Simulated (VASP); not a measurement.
# Fe (P6/mmm) in VASP: single point with LDA

Aim: the single point of Fe with LDA.

Everything below comes from runs of VASP 6.6.1. Logs are shortened: lines on timing, memory, paths and dates and some standing lists are left out, and cuts for length are marked.

## (1) The cell of the first run

The structure is hexagonal, space group P6/mmm (No. 191). The conventional cell has a = 3.773 Å, b = 3.773 Å, c = 2.371 Å, α = 90.00°, β = 90.00°, γ = 120.00°. Fe (site symmetry 6/mmm) has 14 Fe at 2.37 to 2.48 Å within 3.1 Å. Within 2.9 Å of Fe (site symmetry -6m2) lie 11 Fe at 2.18 to 2.48 Å.

This isn't the form of Fe at room conditions, which is bcc.

## (2) Single point, LDA

Input file INCAR:

```
PREC = Accurate
ENCUT = 690
EDIFF = 1E-6
ISMEAR = -1
SIGMA = 0.1
LREAL = False
LASPH = True
NELM = 120
ALGO = Normal
ISIF = 2
LWAVE = False
LCHARG = False
GGA = CA
NBANDS = 31
GGA_COMPAT = False
```

Input file KPOINTS:

```
regular mesh
0
Gamma
  9 9 13
```

Input file POSCAR:

```
Fe
1.0
    3.7734675286      0.0000000000      0.0000000000
   -1.8867337643      3.2679187401      0.0000000000
    0.0000000000      0.0000000000      2.3711840522
Fe
3
Direct
    0.0000000000      0.0000000000      0.0000000000
    0.3333333333      0.6666666667      0.5000000000
    0.6666666667      0.3333333333      0.5000000000
```

Potentials or basis: VASP PAW LDA potentials, release 64 (Fe_sv).

Started as:

```console
> cat potpaw_LDA.64/Fe_sv/POTCAR > POTCAR
> mpirun -np 1 vasp_std > vasp.out
```

OUTCAR:

```text
PREC = Accurate
   ENCUT = 690
   EDIFF = 1E-6
   ISMEAR = -1
   LREAL = False
   LASPH = True
   NELM = 120
   ISIF = 2
   GGA = CA

 ion  position               nearest neighbor table
   1  0.000  0.000  0.000-   2 2.48   3 2.48   2 2.48   3 2.48   2 2.48   2 2.48   3 2.48   3 2.48
                             3 2.48   3 2.48   2 2.48   2 2.48
   2  0.333  0.667  0.500-   3 2.18   3 2.18   3 2.18   1 2.48   1 2.48   1 2.48   1 2.48   1 2.48
                             1 2.48
   3  0.667  0.333  0.500-   2 2.18   2 2.18   2 2.18   1 2.48   1 2.48   1 2.48   1 2.48   1 2.48
                             1 2.48

  LATTYP: Found a hexagonal cell.
 ALAT       =     3.7734675286
 C/A-ratio  =     0.6283833196

  Lattice vectors:

 A1 = (   3.7734675286,   0.0000000000,   0.0000000000)
 A2 = (  -1.8867337643,   3.2679187401,   0.0000000000)
 A3 = (   0.0000000000,   0.0000000000,   2.3711840522)

Analysis of symmetry for initial positions (statically):
=====================================================================
 Subroutine PRICEL returns:
 Original cell was already a primitive cell.

 Routine SETGRP: Setting up the symmetry group for a
 hexagonal supercell.

 Subroutine GETGRP returns: Found 24 space group operations
 (whereof 24 operations were pure point group operations)
 out of a pool of 24 trial point group operations.

The static configuration has the point symmetry D_6h.

Analysis of symmetry for dynamics (positions and initial velocities):
=====================================================================
 Subroutine PRICEL returns:
 Original cell was already a primitive cell.

 Routine SETGRP: Setting up the symmetry group for a
 hexagonal supercell.

 Subroutine GETGRP returns: Found 24 space group operations
 (whereof 24 operations were pure point group operations)
 out of a pool of 24 trial point group operations.

The dynamic configuration has the point symmetry D_6h.

 Subroutine INISYM returns: Found 24 space group operations
 (whereof 24 operations are pure point group operations),
 and found     1 'primitive' translations

----------------------------------------------------------------------------------------

                                     Primitive cell

  volume of cell :      29.2400

  direct lattice vectors                    reciprocal lattice vectors
     3.773467529  0.000000000  0.000000000     0.265008243  0.153002580  0.000000000
    -1.886733764  3.267918740  0.000000000     0.000000000  0.306005161  0.000000000
     0.000000000  0.000000000  2.371184052     0.000000000  0.000000000  0.421730232

  length of vectors
     3.773467529  3.773467529  2.371184052     0.306005161  0.306005161  0.421730232

  position of ions in fractional coordinates (direct lattice)
     0.000000000  0.000000000  0.000000000
     0.333333333  0.666666667  0.500000000
     0.666666667  0.333333333  0.500000000

  ion indices of the primitive-cell ions
   primitive index   ion index
                 1           1
                 2           2
                 3           3

----------------------------------------------------------------------------------------

 KPOINTS: regular mesh

Automatic generation of k-mesh.
 Grid dimensions read from file:
 generate k-points for:    9    9   13

 Generating k-lattice:

  Cartesian coordinates                     Fractional coordinates (reciprocal lattice)
     0.029445360  0.017000287  0.000000000     0.111111111 -0.000000000  0.000000000
     0.000000000  0.034000573  0.000000000     0.000000000  0.111111111  0.000000000
     0.000000000  0.000000000  0.032440787     0.000000000  0.000000000  0.076923077

  Length of vectors
     0.034000573  0.034000573  0.032440787

  Shift w.r.t. Gamma in fractional coordinates (k-lattice)
     0.000000000  0.000000000  0.000000000

 Subroutine IBZKPT returns following result:
 ===========================================

 Found     84 irreducible k-points:

 Following reciprocal coordinates:
            Coordinates               Weight
  0.000000  0.000000  0.000000      1.000000
  0.111111  0.000000  0.000000      6.000000
  0.222222  0.000000  0.000000      6.000000
  0.333333  0.000000  0.000000      6.000000
  0.444444  0.000000  0.000000      6.000000
  0.111111  0.111111  0.000000      6.000000
[... 16 lines left out ...]
  0.333333  0.222222  0.076923     24.000000
  0.333333  0.333333  0.076923      4.000000
 [... further k-points ...]
   k-points           NKPTS =     84   k-points in BZ     NKDIM =     84   number of bands    NBANDS=     31
   number of dos      NEDOS =    301   number of ions     NIONS =      3
   total plane-waves  NPLWV =  20480
   dimension x,y,z NGX =    32 NGY =   32 NGZ =   20
   dimension x,y,z NGXF=    64 NGYF=   64 NGZF=   40
   ions per type =               3
   NGX,Y,Z   is equivalent  to a cutoff of  14.10, 14.10, 14.02 a.u.
   NGXF,Y,Z  is equivalent  to a cutoff of  28.20, 28.20, 28.04 a.u.
 SYSTEM =  unknown system
   PREC   = accura    normal or accurate (medium, high low for compatibility)
   ISTART =      0    job   : 0-new  1-cont  2-samecut
   ICHARG =      2    charge: 1-file 2-atom 10-const
   ISPIN  =      1    spin polarized calculation?
   LNONCOLLINEAR =      F non collinear calculations
   LSORBIT =      F    spin-orbit coupling
   LASPH  =      T    aspherical Exc in radial PAW
   ENCUT  =  690.0 eV  50.71 Ry    7.12 a.u.   8.08  8.08  5.08*2*pi/ulx,y,z
   NELM   =    120;   NELMIN=  2; NELMDL= -5     # of ELM steps
   EDIFF  = 0.1E-05   stopping-criterion for ELM
   LREAL  =      F    real-space projection
   EDIFFG = 0.1E-04   stopping-criterion for IOM
   NSW    =      0    number of steps for IOM
   IBRION =     -1    ionic relax: 0-MD 1-quasi-New 2-CG
   NFREE  =      0    steps in history (QN), initial steepest desc. (CG)
   ISIF   =      2    stress and relaxation
   ISYM   =      2    0-nonsym 1-usesym 2-fastsym
   POTIM  = 0.5000    time-step for ionic-motion
   TEBEG  =    0.0;   TEEND  =   0.0 temperature during run
   PSTRESS=    0.0 pullay stress
   NELECT =      48.0000    total number of electrons
   NUPDOWN=      -1.0000    fix difference up-down
   EMIN   =  10.00;   EMAX   =-10.00  energy-range for DOS
   EFERMI =   0.00;   METHOD = LEGACY
   ISMEAR =    -1;   SIGMA  =   0.10  broadening in eV -4-tet -1-fermi 0-gaus
   EFERMI_NEDOS =   21; number of points for ismear=-14 and -15
   IALGO  =     38    algorithm
   IMIX   =      4    mixing-type and parameters
     AMIX     =   0.40;   BMIX     =  1.00
     AMIX_MAG =   1.60;   BMIX_MAG =  1.00
  volume/ion in A,a.u.               =       9.75        65.77
  Fermi-wavevector in a.u.,A,eV,Ry     =   1.931210  3.649458 50.743916  3.729573
  Thomas-Fermi vector in A             =   2.963253
   LORBIT       =      0    0 simple, 1 ext, 2 COOP (PROOUT), +10 PAW based schemes
   GGA     = CA    functional components
   LHFCALC =     F    Hartree Fock is set to
   AEXX    =    0.0000 exact exchange contribution
   IVDW    =     0    specifies the selected vdW correction
   LEPSILON=     F    determine dielectric tensor
   LRPA    =     F    only Hartree local field effects (RPA)
 non-spin polarized calculation
  energy-cutoff  :      690.00
  volume of cell :       29.24
 maximum number of plane-waves:      1224
   NGX = 17   NGY = 17   NGZ = 11

 number of electron      48.0000028 magnetization

 Free energy of the ion-electron system (eV)
  ---------------------------------------------------
  ext. energy  EPLUGINS =         0.00000000
  ---------------------------------------------------
  free energy    TOTEN  =       -28.01970706 eV

  energy without entropy =      -27.85591546  energy(sigma->0) =      -27.93781126

 E-fermi :  14.4726     XC(G=0): -15.1141

 val. band max:       14.4686209258   @ k =   0.4444   0.0000   0.1538
 cond. band min:      14.4727776005   @ k =   0.2222   0.1111   0.2308
 fundamental gap:      0.0041566747
 Fermi energy:        14.4726154120

 k-point     1 :       0.0000    0.0000    0.0000
  band No.  band energies     occupation
      1     -72.0132      2.00000
      2     -71.7720      2.00000
      3     -71.7660      2.00000
      4     -38.8479      2.00000
      5     -38.8479      2.00000
      6     -38.5238      2.00000
[... 23 lines left out ...]
     30      22.8547      0.00000
     31      22.8549      0.00000

 k-point     2 :       0.1111    0.0000    0.0000
  band No.  band energies     occupation
      1     -72.0057      2.00000
      2     -71.7737      2.00000
      3     -71.7720      2.00000
      4     -38.8708      2.00000
      5     -38.8504      2.00000
      6     -38.4959      2.00000
[... 23 lines left out ...]
     30      20.9707      0.00000
     31      23.9666      0.00000

 k-point     3 :       0.2222    0.0000    0.0000
  band No.  band energies     occupation
      1     -71.9844      2.00000
      2     -71.7902      2.00000
      3     -71.7773      2.00000
      4     -38.9176      2.00000
      5     -38.8387      2.00000
      6     -38.4331      2.00000
[... 23 lines left out ...]
     30      19.2099      0.00000
     31      24.0373      0.00000

 k-point     4 :       0.3333    0.0000    0.0000
  band No.  band energies     occupation
      1     -71.9534      2.00000
      2     -71.8172      2.00000
      3     -71.7817      2.00000
      4     -38.9605      2.00000
      5     -38.7908      2.00000
      6     -38.3655      2.00000
[... 635 lines left out ...]
     30      16.7597      0.00000
     31      26.5994      0.00000

 k-point    23 :       0.3333    0.2222    0.0769
  band No.  band energies     occupation
      1     -71.9028      2.00000
      2     -71.8514      2.00000
      3     -71.7890      2.00000
      4     -38.9401      2.00000
      5     -38.7249      2.00000
      6     -38.5539      2.00000
[... 23 lines left out ...]
     30      15.8887      0.00000
     31      26.5080      0.00000

 k-point    24 :       0.3333    0.3333    0.0769
  band No.  band energies     occupation
      1     -71.8757      2.00000
      2     -71.8757      2.00000
      3     -71.7918      2.00000
      4     -38.9287      2.00000
      5     -38.6567      2.00000
      6     -38.6567      2.00000
[... 23 lines left out ...]
     30      15.4888      0.00008
     31      28.5735      0.00000

 [... further k-points ...]

------------------------ aborting loop because EDIFF is reached ----------------------------------------

  FORCE on cell =-STRESS in cart. coord.  units (eV):
  Direction    XX          YY          ZZ          XY          YZ          ZX
  --------------------------------------------------------------------------------------
  -------------------------------------------------------------------------------------
  Total       -0.2221569     -0.2221569     -0.2274244      0.0000000     -0.0000000      0.0000000
  in kB      -12.1728752    -12.1728752    -12.4615033      0.0000000     -0.0000000      0.0000000
  external PRESSURE =     -12.2690846 kB  Pullay stress =       0.0000000 kB

 VOLUME and BASIS-vectors are now :
 -----------------------------------------------------------------------------
  energy-cutoff  :      690.00
  volume of cell :       29.24
      direct lattice vectors                 reciprocal lattice vectors
     3.773467529  0.000000000  0.000000000     0.265008243  0.153002580  0.000000000
    -1.886733764  3.267918740  0.000000000     0.000000000  0.306005161  0.000000000
     0.000000000  0.000000000  2.371184052     0.000000000  0.000000000  0.421730232

 POSITION                                       TOTAL-FORCE (eV/Angst)
 -----------------------------------------------------------------------------------
      0.00000      0.00000      0.00000        -0.000000      0.000000      0.000000
     -0.00000      2.17861      1.18559        -0.000000      0.000000      0.000000
      1.88673      1.08931      1.18559         0.000000      0.000000      0.000000
 -----------------------------------------------------------------------------------
    total drift:                               -0.000000      0.000000     -0.000000

  FREE ENERGIE OF THE ION-ELECTRON SYSTEM (eV)
  ---------------------------------------------------
  free  energy   TOTEN  =       -28.0197070594 eV

  energy  without entropy=      -27.8559154619  energy(sigma->0) =      -27.93781126
```

Wall time 99 s (1 thread of Intel Xeon Platinum 8488C (Sapphire Rapids), shared host); peak memory 0.19 GiB.

Results:

| Quantity | Value |
| --- | --- |
| Free energy | -28.0197 eV |
| Pressure | -1.2 GPa |
| Band gap on the k mesh | zero (bands 24 and 25 overlap by 1.57 eV) |

Caveat: the run has no spin polarisation. Spin polarisation is off, so any magnetic state and its effect on volume and gap are missing.
